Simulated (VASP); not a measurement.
# CF4 (C2/c) in VASP: single point with r2SCAN

Aim: the single point of CF4 with r2SCAN.

Everything below comes from runs of VASP 6.6.1. Logs are shortened: lines on timing, memory, paths and dates and some standing lists are left out, and cuts for length are marked.

### Step 1. The cell of the first run

The structure is monoclinic, space group C2/c (No. 15). The conventional cell has a = 8.374 Å, b = 4.251 Å, c = 8.321 Å, α = 90.00°, β = 120.11°, γ = 90.00°. Within 1.8 Å of C (site symmetry 2) lie 4 F at 1.32 to 1.33 Å. Within 1.8 Å of F (site symmetry 1) lie 1 C at 1.33 Å. F (site symmetry 1) has 1 C at 1.32 Å within 1.8 Å.

### Step 2. Single point, r2SCAN

POSCAR

```
CF4
1.0
    4.1868719600     -2.1252639900     -0.0179203100
    4.1868719600      2.1252639900     -0.0179203100
   -4.1432758700      0.0000000000      7.2162404700
C F
2 8
Direct
    0.4319810709      0.5680189291      0.7500000000
    0.5680189291      0.4319810709      0.2500000000
    0.2172703721      0.7137025045      0.6061594573
    0.2862974955      0.7827296279      0.8938405427
    0.7827296279      0.2862974955      0.3938405427
    0.7137025045      0.2172703721      0.1061594573
    0.4664721005      0.2429313444      0.7065026348
    0.7570686556      0.5335278995      0.7934973652
    0.5335278995      0.7570686556      0.2934973652
    0.2429313444      0.4664721005      0.2065026348
```

INCAR.step1

```
SYSTEM = CF4
ALGO     = Normal         ! electronic algorithm
EDIFF    = 1E-5           ! SCF threshold, eV
ENCUT    = 660            ! plane-wave cutoff, eV
GGA      = PE             ! functional
GGA_COMPAT= .False.      
ISMEAR   = -1             ! smearing method
LASPH    = .True.         ! aspherical terms in the spheres
LCHARG   = .False.        ! write CHGCAR
LREAL    = .False.        ! projectors in reciprocal space
LWAVE    = .True.         ! write WAVECAR
NBANDS   = 43             ! bands
NELM     = 120            ! most SCF steps
PREC     = Accurate       ! precision mode
SIGMA    = 0.02           ! smearing width, eV
```

INCAR.step2

```
SYSTEM = CF4
ALGO     = Normal         ! electronic algorithm
EDIFF    = 1E-6           ! SCF threshold, eV
ENCUT    = 660            ! plane-wave cutoff, eV
GGA_COMPAT= .False.      
ISIF     = 2              ! what is computed and relaxed
ISMEAR   = -1             ! smearing method
ISTART   = 1            
LASPH    = .True.         ! aspherical terms in the spheres
LCHARG   = .False.        ! write CHGCAR
LMIXTAU  = .True.       
LREAL    = .False.        ! projectors in reciprocal space
LWAVE    = .False.        ! write WAVECAR
METAGGA  = R2SCAN         ! meta-GGA
NBANDS   = 43             ! bands
NELM     = 120            ! most SCF steps
PREC     = Accurate       ! precision mode
SIGMA    = 0.02           ! smearing width, eV
```

KPOINTS

```
k-points
0
Gamma
  6 6 4
  0 0 0
```

Potentials or basis: VASP PAW PBE potentials, release 64 (C, F).

Launch:

```bash
> cat potpaw_PBE.64/C/POTCAR potpaw_PBE.64/F/POTCAR > POTCAR
> cp INCAR.step1 INCAR
> mpirun -np 1 vasp_std > vasp.out
> cp INCAR.step2 INCAR
> mpirun -np 1 vasp_std > vasp.out
```

OUTCAR:

```text
SYSTEM = CF4
   EDIFF = 1E-6
   ENCUT = 660
   ISIF = 2
   ISMEAR = -1
   ISTART = 1
   LASPH = .True.
   LREAL = .False.
   METAGGA = R2SCAN
   NELM = 120
   PREC = Accurate

 ion  position               nearest neighbor table
   1  0.432  0.568  0.750-   7 1.32   8 1.32   3 1.33   4 1.33
   2  0.568  0.432  0.250-   9 1.32  10 1.32   5 1.33   6 1.33
   3  0.217  0.714  0.606-   1 1.33
   4  0.286  0.783  0.894-   1 1.33
   5  0.783  0.286  0.394-   2 1.33
   6  0.714  0.217  0.106-   2 1.33
   7  0.466  0.243  0.707-   1 1.32
   8  0.757  0.534  0.793-   1 1.32
   9  0.534  0.757  0.293-   2 1.32
  10  0.243  0.466  0.207-   2 1.32

  LATTYP: Found a base centered monoclinic cell.
 ALAT       =     8.3738206207
 B/A-ratio  =     0.5075972095
 C/A-ratio  =     0.9937052351
 COS(beta)  =    -0.5016307092

  Lattice vectors:

 A1 = (   4.1868719600,  -2.1252639900,  -0.0179203100)
 A2 = (   4.1868719600,   2.1252639900,  -0.0179203100)
 A3 = (  -4.1432758700,   0.0000000000,   7.2162404700)

Analysis of symmetry for initial positions (statically):
=====================================================================
 Subroutine PRICEL returns:
 Original cell was already a primitive cell.

 Routine SETGRP: Setting up the symmetry group for a
 base centered monoclinic supercell.

 Subroutine GETGRP returns: Found  4 space group operations
 (whereof  2 operations were pure point group operations)
 out of a pool of  4 trial point group operations.

The static configuration has the point symmetry S_2 .
 The point group associated with its full space group is C_2h.

Analysis of symmetry for dynamics (positions and initial velocities):
=====================================================================
 Subroutine PRICEL returns:
 Original cell was already a primitive cell.

 Routine SETGRP: Setting up the symmetry group for a
 base centered monoclinic supercell.

 Subroutine GETGRP returns: Found  4 space group operations
 (whereof  2 operations were pure point group operations)
 out of a pool of  4 trial point group operations.

The dynamic configuration has the point symmetry S_2 .
 The point group associated with its full space group is C_2h.

 Subroutine INISYM returns: Found  4 space group operations
 (whereof  2 operations are pure point group operations),
 and found     1 'primitive' translations

----------------------------------------------------------------------------------------

                                     Primitive cell

  volume of cell :     128.1076

  direct lattice vectors                    reciprocal lattice vectors
     4.186871960 -2.125263990 -0.017920310     0.119715092 -0.235264891  0.068735605
     4.186871960  2.125263990 -0.017920310     0.119715092  0.235264891  0.068735605
    -4.143275870  0.000000000  7.216240470     0.000594584  0.000000000  0.138917700

  length of vectors
     4.695419574  4.695419574  8.321109389     0.272774367  0.272774367  0.138918972

  position of ions in fractional coordinates (direct lattice)
     0.431981071  0.568018929  0.750000000
     0.568018929  0.431981071  0.250000000
     0.217270372  0.713702504  0.606159457
     0.286297496  0.782729628  0.893840543
     0.782729628  0.286297496  0.393840543
     0.713702504  0.217270372  0.106159457
     0.466472100  0.242931344  0.706502635
     0.757068656  0.533527900  0.793497365
     0.533527900  0.757068656  0.293497365
     0.242931344  0.466472100  0.206502635

  ion indices of the primitive-cell ions
   primitive index   ion index
                 1           1
                 2           2
                 3           3
                 4           4
                 5           5
                 6           6
                 7           7
                 8           8
                 9           9
                10          10

----------------------------------------------------------------------------------------

 KPOINTS: k-points

Automatic generation of k-mesh.
 Grid dimensions read from file:
 generate k-points for:    6    6    4

 Generating k-lattice:

  Cartesian coordinates                     Fractional coordinates (reciprocal lattice)
     0.019952515 -0.039210815  0.011455934     0.166666667  0.000000000 -0.000000000
     0.019952515  0.039210815  0.011455934     0.000000000  0.166666667 -0.000000000
     0.000148646  0.000000000  0.034729425    -0.000000000 -0.000000000  0.250000000

  Length of vectors
     0.045462395  0.045462395  0.034729743

  Shift w.r.t. Gamma in fractional coordinates (k-lattice)
     0.000000000  0.000000000  0.000000000

 Subroutine IBZKPT returns following result:
 ===========================================

 Found     47 irreducible k-points:

 Following reciprocal coordinates:
            Coordinates               Weight
  0.000000  0.000000  0.000000      1.000000
  0.166667  0.000000  0.000000      4.000000
  0.333333  0.000000  0.000000      4.000000
  0.500000 -0.000000  0.000000      2.000000
  0.166667  0.166667  0.000000      2.000000
  0.333333  0.166667  0.000000      4.000000
[... 16 lines left out ...]
 -0.333333  0.166667  0.250000      4.000000
 -0.166667  0.166667  0.250000      4.000000
 [... further k-points ...]
   k-points           NKPTS =     47   k-points in BZ     NKDIM =     47   number of bands    NBANDS=     43
   number of dos      NEDOS =    301   number of ions     NIONS =     10
   total plane-waves  NPLWV = 112000
   dimension x,y,z NGX =    40 NGY =   40 NGZ =   70
   dimension x,y,z NGXF=    80 NGYF=   80 NGZF=  140
   ions per type =               2   8
   NGX,Y,Z   is equivalent  to a cutoff of  14.16, 14.16, 13.99 a.u.
   NGXF,Y,Z  is equivalent  to a cutoff of  28.32, 28.32, 27.97 a.u.
 SYSTEM =  CF4
   PREC   = accura    normal or accurate (medium, high low for compatibility)
   ISTART =      1    job   : 0-new  1-cont  2-samecut
   ICHARG =      0    charge: 1-file 2-atom 10-const
   ISPIN  =      1    spin polarized calculation?
   LNONCOLLINEAR =      F non collinear calculations
   LSORBIT =      F    spin-orbit coupling
   LASPH  =      T    aspherical Exc in radial PAW
   ENCUT  =  660.0 eV  48.51 Ry    6.96 a.u.   9.84  9.84 17.43*2*pi/ulx,y,z
   NELM   =    120;   NELMIN=  2; NELMDL=  0     # of ELM steps
   EDIFF  = 0.1E-05   stopping-criterion for ELM
   LREAL  =      F    real-space projection
[... 7 lines left out ...]
   TEBEG  =    0.0;   TEEND  =   0.0 temperature during run
   PSTRESS=    0.0 pullay stress
   NELECT =      64.0000    total number of electrons
   NUPDOWN=      -1.0000    fix difference up-down
   EMIN   =  10.00;   EMAX   =-10.00  energy-range for DOS
   EFERMI =   0.00;   METHOD = LEGACY
   ISMEAR =    -1;   SIGMA  =   0.02  broadening in eV -4-tet -1-fermi 0-gaus
   EFERMI_NEDOS =   21; number of points for ismear=-14 and -15
   IALGO  =     38    algorithm
   IMIX   =      4    mixing-type and parameters
     AMIX     =   0.40;   BMIX     =  1.00
     AMIX_MAG =   1.60;   BMIX_MAG =  1.00
  volume/ion in A,a.u.               =      12.81        86.45
  Fermi-wavevector in a.u.,A,eV,Ry     =   1.299002  2.454758 22.958556  1.687406
  Thomas-Fermi vector in A             =   2.430294
   LORBIT       =      0    0 simple, 1 ext, 2 COOP (PROOUT), +10 PAW based schemes
   METAGGA = R2SCAN    functional components
   LHFCALC =     F    Hartree Fock is set to
   AEXX    =    0.0000 exact exchange contribution
   IVDW    =     0    specifies the selected vdW correction
   LEPSILON=     F    determine dielectric tensor
   LRPA    =     F    only Hartree local field effects (RPA)
 non-spin polarized calculation
  energy-cutoff  :      660.00
  volume of cell :      128.11
 maximum number of plane-waves:      4953
   NGX = 19   NGY = 19   NGZ = 35

 number of electron      64.0000001 magnetization

 Free energy of the ion-electron system (eV)
  ---------------------------------------------------
  ext. energy  EPLUGINS =         0.00000000
  ---------------------------------------------------
  free energy    TOTEN  =       -63.86937294 eV

  energy without entropy =      -63.86937294  energy(sigma->0) =      -63.86937294

 E-fermi :  -4.7493     XC(G=0):  -8.6386

 val. band max:       -5.3467643365   @ k =   0.5000   0.0000   0.2500
 cond. band min:       5.0873884727   @ k =   0.0000   0.0000   0.0000
 fundamental gap:     10.4341528092
 Fermi energy:        -4.7492723320

 k-point     1 :       0.0000    0.0000    0.0000
  band No.  band energies     occupation
      1     -31.2918      2.00000
      2     -31.2197      2.00000
      3     -28.1925      2.00000
      4     -28.1121      2.00000
      5     -28.1111      2.00000
      6     -28.1099      2.00000
[... 35 lines left out ...]
     42      10.5727      0.00000
     43      10.8523      0.00000

 k-point     2 :       0.1667    0.0000    0.0000
  band No.  band energies     occupation
      1     -31.2752      2.00000
      2     -31.2121      2.00000
      3     -28.1839      2.00000
      4     -28.1323      2.00000
      5     -28.1189      2.00000
      6     -28.1166      2.00000
[... 35 lines left out ...]
     42      10.4996      0.00000
     43      10.8967      0.00000

 k-point     3 :       0.3333    0.0000    0.0000
  band No.  band energies     occupation
      1     -31.2405      2.00000
      2     -31.1975      2.00000
      3     -28.1746      2.00000
      4     -28.1637      2.00000
      5     -28.1396      2.00000
      6     -28.1328      2.00000
[... 919 lines left out ...]
      6     -28.1416      2.00000
[... 35 lines left out ...]
     42      10.3888      0.00000
     43      10.4620      0.00000

 k-point    24 :      -0.1667    0.1667    0.2500
  band No.  band energies     occupation
      1     -31.2421      2.00000
      2     -31.2049      2.00000
      3     -28.1667      2.00000
      4     -28.1618      2.00000
      5     -28.1400      2.00000
      6     -28.1308      2.00000
[... 35 lines left out ...]
     42      10.3652      0.00000
     43      11.0002      0.00000

 [... further k-points ...]

------------------------ aborting loop because EDIFF is reached ----------------------------------------

  FORCE on cell =-STRESS in cart. coord.  units (eV):
  Direction    XX          YY          ZZ          XY          YZ          ZX
  --------------------------------------------------------------------------------------
  -------------------------------------------------------------------------------------
  Total        1.3537424      1.3551787      1.4063720      0.0000000      0.0000000     -0.0045384
  in kB       16.9305718     16.9485347     17.5887844      0.0000000      0.0000000     -0.0567589
  external PRESSURE =      17.1559636 kB  Pullay stress =       0.0000000 kB

 VOLUME and BASIS-vectors are now :
 -----------------------------------------------------------------------------
  energy-cutoff  :      660.00
  volume of cell :      128.11
      direct lattice vectors                 reciprocal lattice vectors
     4.186871960 -2.125263990 -0.017920310     0.119715092 -0.235264891  0.068735605
     4.186871960  2.125263990 -0.017920310     0.119715092  0.235264891  0.068735605
    -4.143275870  0.000000000  7.216240470     0.000594584  0.000000000  0.138917700

 POSITION                                       TOTAL-FORCE (eV/Angst)
 -----------------------------------------------------------------------------------
      1.07942      0.28912      5.39426         0.000000     -0.000613     -0.000000
      3.15105     -0.28912      1.78614         0.000000      0.000613     -0.000000
      1.38638      1.05505      4.35751         0.121301      0.302096     -0.410028
      0.77245      1.05505      6.43101        -0.121301      0.302096      0.410028
      2.84409     -1.05505      2.82289        -0.121301     -0.302096      0.410028
      3.45802     -1.05505      0.74939         0.121301     -0.302096     -0.410028
      0.04295     -0.47508      5.08558        -0.410933     -0.303504     -0.121724
      2.11588     -0.47508      5.70294         0.410933     -0.303504      0.121724
      4.18752      0.47508      2.09482         0.410933      0.303504      0.121724
      2.11458      0.47508      1.47746        -0.410933      0.303504     -0.121724
 -----------------------------------------------------------------------------------
    total drift:                                0.000000      0.000000     -0.000000

  FREE ENERGIE OF THE ION-ELECTRON SYSTEM (eV)
  ---------------------------------------------------
  free  energy   TOTEN  =       -63.8693729410 eV

  energy  without entropy=      -63.8693729410  energy(sigma->0) =      -63.86937294
```

It took 46 min on 1 thread of Intel Xeon 8259CL, shared host; peak memory 0.53 GiB.

Results:

* Free energy: -63.8694 eV
* Pressure: 1.7 GPa
* Largest force: 0.525 eV/Å
* Band gap on the k mesh: 10.43 eV (least direct gap 10.50 eV)

Forces in eV/Å, atoms in the order of the input:
```
C    0.000 -0.001  0.000
C    0.000  0.001  0.000
F    0.121  0.302 -0.410
F   -0.121  0.302  0.410
F   -0.121 -0.302  0.410
F    0.121 -0.302 -0.410
F   -0.411 -0.304 -0.122
F    0.411 -0.304  0.122
F    0.411  0.304  0.122
F   -0.411  0.304 -0.122
```

Levels at points of the mesh, in eV from the valence-band top:
| k point | band 30 | band 31 | band 32 | band 33 | band 34 | band 35 |
| --- | --- | --- | --- | --- | --- | --- |
| (0.00, 0.00, 0.00) | -0.19 | -0.18 | -0.06 | 10.43 | 13.29 | 13.50 |
| (0.50, 0.00, 0.00) | -0.10 | -0.01 | 0.00 | 13.12 | 13.38 | 13.70 |
| (0.50, 0.50, 0.00) | -0.11 | -0.08 | -0.06 | 13.23 | 13.25 | 13.43 |
| (0.00, 0.00, 0.50) | -0.25 | -0.07 | -0.07 | 11.41 | 11.41 | 14.22 |
| (0.50, 0.00, 0.50) | -0.07 | -0.06 | 0.00 | 13.25 | 13.34 | 13.91 |
| (0.50, 0.50, 0.50) | -0.14 | -0.05 | -0.05 | 12.85 | 12.85 | 13.82 |

Caveat: the PAW data sets were made with another functional, which shifts forces and pressure a little.
